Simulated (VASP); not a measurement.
# PbS (Fm-3m) in VASP: notebook

The runs below take PbS through single point, with r2SCAN, PBE.

All numbers are computed with VASP 6.6.1; they aren't measurements. Logs are shortened: lines on timing, memory, paths and dates and some standing lists are left out, and cuts for length are marked.

### Step 1. The cell of the first run

The structure is cubic, space group Fm-3m (No. 225). Conventional cell: a = 6.034 Å, b = 6.034 Å, c = 6.034 Å, α = 90.00°, β = 90.00°, γ = 90.00°. Pb (site symmetry m-3m) has 6 S at 3.02 Å within 4.0 Å. S (site symmetry m-3m) has 6 Pb at 3.02 Å within 4.0 Å.

### Step 2. Single point, r2SCAN (27.46 Å³/atom)

File POSCAR:

```
PbS
1.0
    0.0000000000      3.0168142500      3.0168142500
    3.0168142500      0.0000000000      3.0168142500
    3.0168142500      3.0168142500      0.0000000000
Pb S
1 1
Direct
    0.0000000000      0.0000000000      0.0000000000
    0.5000000000      0.5000000000      0.5000000000
```

File INCAR.step1:

```
ALGO = Normal ; EDIFF = 1E-5
ENCUT = 550 ; GGA = PE
GGA_COMPAT = F ; ISMEAR = 0
LASPH = T ; LCHARG = F
LREAL = F ; LWAVE = T
NBANDS = 17 ; NELM = 120
PREC = Accurate ; SIGMA = 0.01
```

File INCAR.step2:

```
ALGO = Normal ; EDIFF = 1E-6
ENCUT = 550 ; GGA_COMPAT = F
ISIF = 2 ; ISMEAR = 0
ISTART = 1 ; LASPH = T
LCHARG = T ; LELF = T
LMIXTAU = T ; LREAL = F
LVHAR = T ; LWAVE = F
METAGGA = R2SCAN ; NBANDS = 17
NELM = 120 ; PREC = Accurate
SIGMA = 0.01
```

File KPOINTS:

```
k-points
0
Gamma
  6 6 6
```

Potentials or basis: VASP PAW PBE potentials, release 64 (Pb_d, S).

Run with:

```
cat potpaw_PBE.64/Pb_d/POTCAR potpaw_PBE.64/S/POTCAR > POTCAR
cp INCAR.step1 INCAR
mpirun -np 1 vasp_std > vasp.out
cp INCAR.step2 INCAR
mpirun -np 1 vasp_std > vasp.out
```

OUTCAR:

```text
EDIFF = 1E-6
   ENCUT = 550
   ISIF = 2
   ISMEAR = 0
   ISTART = 1
   LASPH = T
   LREAL = F
   METAGGA = R2SCAN
   NELM = 120
   PREC = Accurate

 ion  position               nearest neighbor table
   1  0.000  0.000  0.000-   2 3.02   2 3.02   2 3.02   2 3.02   2 3.02   2 3.02
   2  0.500  0.500  0.500-   1 3.02   1 3.02   1 3.02   1 3.02   1 3.02   1 3.02

  LATTYP: Found a face centered cubic cell.
 ALAT       =     6.0336285000

  Lattice vectors:

 A1 = (   0.0000000000,   3.0168142500,   3.0168142500)
 A2 = (   3.0168142500,   0.0000000000,   3.0168142500)
 A3 = (   3.0168142500,   3.0168142500,   0.0000000000)

Analysis of symmetry for initial positions (statically):
=====================================================================
 Subroutine PRICEL returns:
 Original cell was already a primitive cell.

 Routine SETGRP: Setting up the symmetry group for a
 face centered cubic supercell.

 Subroutine GETGRP returns: Found 48 space group operations
 (whereof 48 operations were pure point group operations)
 out of a pool of 48 trial point group operations.

The static configuration has the point symmetry O_h .

Analysis of symmetry for dynamics (positions and initial velocities):
=====================================================================
 Subroutine PRICEL returns:
 Original cell was already a primitive cell.

 Routine SETGRP: Setting up the symmetry group for a
 face centered cubic supercell.

 Subroutine GETGRP returns: Found 48 space group operations
 (whereof 48 operations were pure point group operations)
 out of a pool of 48 trial point group operations.

The dynamic configuration has the point symmetry O_h .

 Subroutine INISYM returns: Found 48 space group operations
 (whereof 48 operations are pure point group operations),
 and found     1 'primitive' translations

----------------------------------------------------------------------------------------

                                     Primitive cell

  volume of cell :      54.9131

  direct lattice vectors                    reciprocal lattice vectors
     0.000000000  3.016814250  3.016814250    -0.165737748  0.165737748  0.165737748
     3.016814250  0.000000000  3.016814250     0.165737748 -0.165737748  0.165737748
     3.016814250  3.016814250  0.000000000     0.165737748  0.165737748 -0.165737748

  length of vectors
     4.266419628  4.266419628  4.266419628     0.287066200  0.287066200  0.287066200

  position of ions in fractional coordinates (direct lattice)
     0.000000000  0.000000000  0.000000000
     0.500000000  0.500000000  0.500000000

  ion indices of the primitive-cell ions
   primitive index   ion index
                 1           1
                 2           2

----------------------------------------------------------------------------------------

 KPOINTS: k-points

Automatic generation of k-mesh.
 Grid dimensions read from file:
 generate k-points for:    6    6    6

 Generating k-lattice:

  Cartesian coordinates                     Fractional coordinates (reciprocal lattice)
    -0.027622958  0.027622958  0.027622958     0.166666667  0.000000000  0.000000000
     0.027622958 -0.027622958  0.027622958     0.000000000  0.166666667  0.000000000
     0.027622958  0.027622958 -0.027622958     0.000000000  0.000000000  0.166666667

  Length of vectors
     0.047844367  0.047844367  0.047844367

  Shift w.r.t. Gamma in fractional coordinates (k-lattice)
     0.000000000  0.000000000  0.000000000

 Subroutine IBZKPT returns following result:
 ===========================================

 Found     16 irreducible k-points:

 Following reciprocal coordinates:
            Coordinates               Weight
  0.000000  0.000000  0.000000      1.000000
  0.166667  0.000000  0.000000      8.000000
  0.333333  0.000000  0.000000      8.000000
  0.500000  0.000000  0.000000      4.000000
  0.166667  0.166667  0.000000      6.000000
  0.333333  0.166667  0.000000     24.000000
[... 8 lines left out ...]
 -0.333333  0.333333  0.166667     24.000000
 -0.333333  0.500000  0.166667     12.000000
   k-points           NKPTS =     16   k-points in BZ     NKDIM =     16   number of bands    NBANDS=     17
   number of dos      NEDOS =    301   number of ions     NIONS =      2
   total plane-waves  NPLWV =  46656
   dimension x,y,z NGX =    36 NGY =   36 NGZ =   36
   dimension x,y,z NGXF=    72 NGYF=   72 NGZF=   72
   ions per type =               1   1
   NGX,Y,Z   is equivalent  to a cutoff of  14.03, 14.03, 14.03 a.u.
   NGXF,Y,Z  is equivalent  to a cutoff of  28.06, 28.06, 28.06 a.u.
 SYSTEM =  unknown system
   PREC   = accura    normal or accurate (medium, high low for compatibility)
   ISTART =      1    job   : 0-new  1-cont  2-samecut
   ICHARG =      0    charge: 1-file 2-atom 10-const
   ISPIN  =      1    spin polarized calculation?
   LNONCOLLINEAR =      F non collinear calculations
   LSORBIT =      F    spin-orbit coupling
   LASPH  =      T    aspherical Exc in radial PAW
   ENCUT  =  550.0 eV  40.42 Ry    6.36 a.u.   8.16  8.16  8.16*2*pi/ulx,y,z
   NELM   =    120;   NELMIN=  2; NELMDL=  0     # of ELM steps
   EDIFF  = 0.1E-05   stopping-criterion for ELM
   LREAL  =      F    real-space projection
   EDIFFG = 0.1E-04   stopping-criterion for IOM
   NSW    =      0    number of steps for IOM
   IBRION =     -1    ionic relax: 0-MD 1-quasi-New 2-CG
   NFREE  =      0    steps in history (QN), initial steepest desc. (CG)
   ISIF   =      2    stress and relaxation
   ISYM   =      2    0-nonsym 1-usesym 2-fastsym
   POTIM  = 0.5000    time-step for ionic-motion
   TEBEG  =    0.0;   TEEND  =   0.0 temperature during run
   PSTRESS=    0.0 pullay stress
   NELECT =      20.0000    total number of electrons
   NUPDOWN=      -1.0000    fix difference up-down
   EMIN   =  10.00;   EMAX   =-10.00  energy-range for DOS
   EFERMI =   0.00;   METHOD = LEGACY
   ISMEAR =     0;   SIGMA  =   0.01  broadening in eV -4-tet -1-fermi 0-gaus
   EFERMI_NEDOS =   21; number of points for ismear=-14 and -15
   IALGO  =     38    algorithm
   IMIX   =      4    mixing-type and parameters
     AMIX     =   0.40;   BMIX     =  1.00
     AMIX_MAG =   1.60;   BMIX_MAG =  1.00
  volume/ion in A,a.u.               =      27.46       185.29
  Fermi-wavevector in a.u.,A,eV,Ry     =   1.169121  2.209319 18.597052  1.366845
  Thomas-Fermi vector in A             =   2.305599
   LORBIT       =      0    0 simple, 1 ext, 2 COOP (PROOUT), +10 PAW based schemes
   METAGGA = R2SCAN    functional components
   LHFCALC =     F    Hartree Fock is set to
   AEXX    =    0.0000 exact exchange contribution
   IVDW    =     0    specifies the selected vdW correction
   LEPSILON=     F    determine dielectric tensor
   LRPA    =     F    only Hartree local field effects (RPA)
 non-spin polarized calculation
 Gauss-broadening in eV      SIGMA  =   0.01
  energy-cutoff  :      550.00
  volume of cell :       54.91
 maximum number of plane-waves:      1639
 NGX is ok and might be reduce to    36

 number of electron      19.9999997 magnetization

 Free energy of the ion-electron system (eV)
  ---------------------------------------------------
  ext. energy  EPLUGINS =         0.00000000
  ---------------------------------------------------
  free energy    TOTEN  =       -65.60528333 eV

  energy without entropy =      -65.60528333  energy(sigma->0) =      -65.60528333

 E-fermi :   5.0636     XC(G=0):  -9.9985

 val. band max:        4.9819054599   @ k =   0.5000   0.0000   0.0000
 cond. band min:       5.7870292390   @ k =   0.5000   0.0000   0.0000
 fundamental gap:      0.8051237791
 Fermi energy:         5.0636335141

 k-point     1 :       0.0000    0.0000    0.0000
  band No.  band energies     occupation
      1     -12.3400      2.00000
      2     -12.3400      2.00000
      3     -12.3400      2.00000
      4     -12.3224      2.00000
      5     -12.3224      2.00000
      6      -8.7147      2.00000
[... 9 lines left out ...]
     16      12.3000      0.00000
     17      14.2189      0.00000

 k-point     2 :       0.1667    0.0000    0.0000
  band No.  band energies     occupation
      1     -12.3388      2.00000
      2     -12.3369      2.00000
      3     -12.3369      2.00000
      4     -12.3226      2.00000
      5     -12.3226      2.00000
      6      -8.4962      2.00000
[... 9 lines left out ...]
     16      12.8976      0.00000
     17      15.9513      0.00000

 k-point     3 :       0.3333    0.0000    0.0000
  band No.  band energies     occupation
      1     -12.3461      2.00000
      2     -12.3461      2.00000
      3     -12.3370      2.00000
      4     -12.3078      2.00000
      5     -12.3078      2.00000
      6      -7.9533      2.00000
[... 9 lines left out ...]
     16      14.3228      0.00000
     17      17.5847      0.00000

 k-point     4 :       0.5000    0.0000    0.0000
  band No.  band energies     occupation
      1     -12.3522      2.00000
      2     -12.3522      2.00000
      3     -12.3364      2.00000
      4     -12.2989      2.00000
      5     -12.2989      2.00000
      6      -7.5874      2.00000
[... 9 lines left out ...]
     16      15.7397      0.00000
     17      15.9636      0.00000
[... 183 lines left out ...]
      1     -12.3894      2.00000
      2     -12.3402      2.00000
      3     -12.3283      2.00000
      4     -12.3052      2.00000
      5     -12.3037      2.00000
      6      -7.5396      2.00000
[... 9 lines left out ...]
     16      16.1406      0.00000
     17      16.4749      0.00000

 k-point    15 :      -0.3333    0.3333    0.1667
  band No.  band energies     occupation
      1     -12.3987      2.00000
      2     -12.3333      2.00000
      3     -12.3214      2.00000
      4     -12.3212      2.00000
      5     -12.2960      2.00000
      6      -7.2837      2.00000
[... 9 lines left out ...]
     16      16.9727      0.00000
     17      17.3539      0.00000

 k-point    16 :      -0.3333    0.5000    0.1667
  band No.  band energies     occupation
      1     -12.4270      2.00000
      2     -12.3433      2.00000
      3     -12.3154      2.00000
      4     -12.3084      2.00000
      5     -12.2903      2.00000
      6      -7.1838      2.00000
[... 9 lines left out ...]
     16      17.3537      0.00000
     17      17.8554      0.00000

------------------------ aborting loop because EDIFF is reached ----------------------------------------

  FORCE on cell =-STRESS in cart. coord.  units (eV):
  Direction    XX          YY          ZZ          XY          YZ          ZX
  --------------------------------------------------------------------------------------
  -------------------------------------------------------------------------------------
  Total       -0.5586345     -0.5586345     -0.5586345      0.0000000      0.0000000     -0.0000000
  in kB      -16.2990640    -16.2990640    -16.2990640      0.0000000      0.0000000     -0.0000000
  external PRESSURE =     -16.2990640 kB  Pullay stress =       0.0000000 kB

 VOLUME and BASIS-vectors are now :
 -----------------------------------------------------------------------------
  energy-cutoff  :      550.00
  volume of cell :       54.91
      direct lattice vectors                 reciprocal lattice vectors
     0.000000000  3.016814250  3.016814250    -0.165737748  0.165737748  0.165737748
     3.016814250  0.000000000  3.016814250     0.165737748 -0.165737748  0.165737748
     3.016814250  3.016814250  0.000000000     0.165737748  0.165737748 -0.165737748

 POSITION                                       TOTAL-FORCE (eV/Angst)
 -----------------------------------------------------------------------------------
      0.00000      0.00000      0.00000         0.000000     -0.000000     -0.000000
      3.01681      3.01681      3.01681        -0.000000      0.000000      0.000000
 -----------------------------------------------------------------------------------
    total drift:                                0.000000      0.000000      0.000000

  FREE ENERGIE OF THE ION-ELECTRON SYSTEM (eV)
  ---------------------------------------------------
  free  energy   TOTEN  =       -65.6052833343 eV

  energy  without entropy=      -65.6052833343  energy(sigma->0) =      -65.60528333
```

It took 74 s on 1 thread of Intel Xeon 8259CL, shared host; peak memory 0.22 GiB.

Results:

```
Free energy            : -65.6053 eV
Pressure               : -1.6 GPa
Band gap on the k mesh : 0.81 eV
```

Levels at points of the mesh, in eV from the valence-band top:
| k point | band 6 | band 7 | band 8 | band 9 | band 10 | band 11 | band 12 | band 13 | band 14 | band 15 |
| --- | --- | --- | --- | --- | --- | --- | --- | --- | --- | --- |
| (0.00, 0.00, 0.00) | -13.70 | -6.15 | -2.02 | -2.02 | -2.02 | 5.45 | 5.45 | 5.45 | 7.32 | 7.32 |
| (0.50, 0.00, 0.00) | -12.57 | -8.76 | -1.65 | -1.65 | 0.00 | 0.81 | 2.35 | 2.35 | 9.14 | 10.76 |
| (0.50, 0.50, 0.00) | -12.19 | -7.24 | -4.89 | -3.22 | -3.22 | 4.42 | 5.87 | 5.94 | 5.94 | 11.72 |

Caveat: the PAW data sets were made with another functional, which shifts forces and pressure a little; spin-orbit coupling is left out, which moves the levels of the heavy elements. A k mesh can miss the band edges.

### Step 3. Single point, r2SCAN (28.26 Å³/atom)

This run uses another cell than the first one, of 28.26 Å³/atom.

File POSCAR:

```
PbS
1.0
    0.0000000000      3.0458238589      3.0458238589
    3.0458238589      0.0000000000      3.0458238589
    3.0458238589      3.0458238589      0.0000000000
Pb S
1 1
Direct
    0.0000000000      0.0000000000      0.0000000000
    0.5000000000      0.5000000000      0.5000000000
```

File INCAR.step1:

```
SYSTEM = PbS
ALGO = Normal
EDIFF = 1E-5
ENCUT = 550
GGA = PE
GGA_COMPAT = .False.
ISMEAR = 0
LASPH = .True.
LCHARG = .False.
LREAL = .False.
LWAVE = .True.
NBANDS = 17
NELM = 120
PREC = Accurate
SIGMA = 0.01
```

File INCAR.step2:

```
SYSTEM = PbS
ALGO = Normal
EDIFF = 1E-6
ENCUT = 550
GGA_COMPAT = .False.
ISIF = 2
ISMEAR = 0
ISTART = 1
LASPH = .True.
LCHARG = .False.
LMIXTAU = .True.
LREAL = .False.
LWAVE = .False.
METAGGA = R2SCAN
NBANDS = 17
NELM = 120
PREC = Accurate
SIGMA = 0.01
```

File KPOINTS:

```
k-points
0
Gamma
  6 6 6
  0 0 0
```

Potentials or basis: VASP PAW PBE potentials, release 64 (Pb_d, S).

Run with:

```
cat potpaw_PBE.64/Pb_d/POTCAR potpaw_PBE.64/S/POTCAR > POTCAR
cp INCAR.step1 INCAR
mpirun -np 1 vasp_std > vasp.out
cp INCAR.step2 INCAR
mpirun -np 1 vasp_std > vasp.out
```

It took 83 s on 1 thread of Intel Xeon 8259CL, shared host; peak memory 0.22 GiB.

Results (log left out):

* Free energy: -65.5825 eV
* Pressure: -3.0 GPa
* Band gap on the k mesh: 0.89 eV

Levels at points of the mesh, in eV from the valence-band top:
```csv
k point,band 8,band 9,band 10,band 11,band 12,band 13
"(0.00, 0.00, 0.00)",-1.85,-1.85,-1.85,5.39,5.39,5.39
"(0.50, 0.00, 0.00)",-1.51,-1.51,0.00,0.89,2.43,2.43
"(0.50, 0.50, 0.00)",-4.62,-3.01,-3.01,4.56,5.79,5.85
```

Caveat: the PAW data sets were made with another functional, which shifts forces and pressure a little; spin-orbit coupling is left out, which moves the levels of the heavy elements.

### Step 4. Single point, PBE

This run uses another cell than the first one, of 26.66 Å³/atom.

File INCAR:

```
SYSTEM = PbS
PREC = Accurate
ENCUT = 500
EDIFF = 1E-6
ISMEAR = 0
SIGMA = 0.01
LREAL = .False.
LASPH = .True.
NELM = 120
ALGO = Normal
ISIF = 2
LWAVE = .False.
LCHARG = .False.
GGA = PE
NBANDS = 17
GGA_COMPAT = .False.
```

File KPOINTS:

```
Automatic mesh
0
Gamma
  8 8 8
  0 0 0
```

File POSCAR:

```
PbS
1.0
    0.0000000000      2.9872357349      2.9872357349
    2.9872357349      0.0000000000      2.9872357349
    2.9872357349      2.9872357349      0.0000000000
Pb S
1 1
Direct
    0.0000000000      0.0000000000      0.0000000000
    0.5000000000      0.5000000000      0.5000000000
```

Run with:

```
cat potpaw_PBE.64/Pb_d/POTCAR potpaw_PBE.64/S/POTCAR > POTCAR
mpirun -np 1 vasp_std > vasp.out
```

Run time: 21 s. Hardware: 1 thread of Intel Xeon 8259CL, shared host; peak memory 0.18 GiB.

Results (log left out):

```
Free energy            : -8.7672 eV
Pressure               : 0.9 GPa
Band gap on the k mesh : 0.44 eV
```

Levels at points of the mesh, in eV from the valence-band top:
```tsv
k point	band 6	band 7	band 8	band 9	band 10	band 11	band 12	band 13	band 14	band 15
(0.00, 0.00, 0.00)	-13.38	-6.05	-2.04	-2.04	-2.04	5.17	5.17	5.17	6.81	6.81
(0.50, 0.00, 0.00)	-12.19	-8.70	-1.67	-1.67	0.00	0.44	2.03	2.03	8.66	10.18
(0.50, 0.50, 0.00)	-11.80	-7.15	-4.99	-3.28	-3.28	3.98	5.53	5.62	5.62	11.18
```

Caveat: spin-orbit coupling is left out, which moves the levels of the heavy elements. A k mesh can miss the band edges.

(Part 1 of 2 ends here.)
